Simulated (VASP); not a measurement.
The system is BeB12.

```
CELL_PARAMETERS angstrom
0.00000 3.57207 3.57207
3.57207 0.00000 3.57207
3.57207 3.57207 0.00000
ATOMIC_POSITIONS crystal
Be 0.00000 0.00000 0.00000
B 0.83700 0.50000 0.50000
B 0.83700 0.50000 0.16300
B 0.50000 0.83700 0.16300
B 0.50000 0.83700 0.50000
B 0.16300 0.50000 0.50000
B 0.50000 0.16300 0.50000
B 0.50000 0.16300 0.83700
B 0.16300 0.50000 0.83700
B 0.16300 0.83700 0.50000
B 0.50000 0.50000 0.83700
B 0.50000 0.50000 0.16300
B 0.83700 0.16300 0.50000
```

The cell was generated, and may not be a known phase.

| Property | Result |
| --- | --- |
| Program | VASP 6.6.1 |
| Task | relaxation of cell and atoms |
| Functional | PBE |
| Potentials or basis | VASP PAW PBE potentials, release 64 (Be, B) |
| Cutoff | 600 eV |
| k mesh | 4 × 4 × 4 |
| Occupations | gaussian, width 0.1 eV |
| Spin | no spin polarisation |

At the start: pressure 23.5 GPa; volume 7.01 Å³/atom.

Q: Where does the relaxation end?

A: Over 5 steps the energy falls by 49.3 meV/atom and the volume is 7.72 Å³/atom (+10.1 %); space group Fm-3m (No. 225, to 0.1 Å) before and after.

The path:
| step | energy change (eV) | largest force (eV/Å) | pressure (GPa) | volume (Å³) |
| --- | --- | --- | --- | --- |
| 1 | 0.0000 | 0.5577 | 23.49 | 91.16 |
| 2 | -0.3471 | 1.0042 | -9.61 | 105.40 |
| 3 | -0.6072 | 0.4924 | 1.70 | 99.36 |
| 4 | -0.6055 | 0.4495 | -1.99 | 101.41 |
| 5 | -0.6406 | 0.0093 | -0.22 | 100.35 |

Final structure:
```xyz
13
Lattice="0.0000 3.6883 3.6883 3.6883 0.0000 3.6883 3.6883 3.6883 0.0000" Properties=species:S:1:pos:R:3 pbc="T T T"
Be    0.0000    0.0000    0.0000
B     3.6883    4.9362    4.9362
B     2.4404    3.6883    4.9362
B     3.6883    2.4404    4.9362
B     4.9362    3.6883    4.9362
B     3.6883    2.4404    2.4404
B     2.4404    3.6883    2.4404
B     3.6883    4.9362    2.4404
B     4.9362    3.6883    2.4404
B     4.9362    2.4404    3.6883
B     4.9362    4.9362    3.6883
B     2.4404    2.4404    3.6883
B     2.4404    4.9362    3.6883
```

Time and hardware: the PBE cell relaxation behind this (13 atoms in its input) took 2.2 min of wall time on one MPI rank of Intel Xeon 8481C. The command was `mpirun -np 1 vasp_std > vasp.out`. The host was shared with other jobs, which can slow a run.
